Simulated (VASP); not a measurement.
CrTeS, 3 atoms in the cell. The cell holds a slab with vacuum, 3 atoms: a = 3.322 Å, b = 3.322 Å, c = 30.082 Å, α = 90.00°, β = 90.00°, γ = 120.00°. 

* Program: VASP 6.6.1
* Task: single point
* Functional: r2SCAN
* Potentials or basis: VASP PAW PBE potentials, release 64 (Cr_pv, S, Te)
* Cutoff: 440 eV
* k mesh: 4 × 4 × 1
* Occupations: fermi-dirac, width 0.02 eV
* Spin: no spin polarisation
* Dipole correction: yes
* Further INCAR settings: ALGO = Normal; EDIFF = 1e-06; NBANDS = 19

Potentials or basis: VASP PAW PBE potentials, release 64 (Cr_pv, S, Te).

Command:

```bash
$ cat potpaw_PBE.64/Cr_pv/POTCAR potpaw_PBE.64/S/POTCAR potpaw_PBE.64/Te/POTCAR > POTCAR
$ cp INCAR.step1 INCAR
$ mpirun -np 1 vasp_std > vasp.out
$ cp INCAR.step2 INCAR
$ mpirun -np 1 vasp_std > vasp.out
```

Hardware: 1 thread of Intel Xeon 8259CL, with other jobs on the host.

**Question.** Estimate the wall time of this run.

**Answer.** Run time: 4.3 min on 1 thread of Intel Xeon 8259CL, with other jobs on the host, peak memory 0.39 GiB. Counts: k points 4.
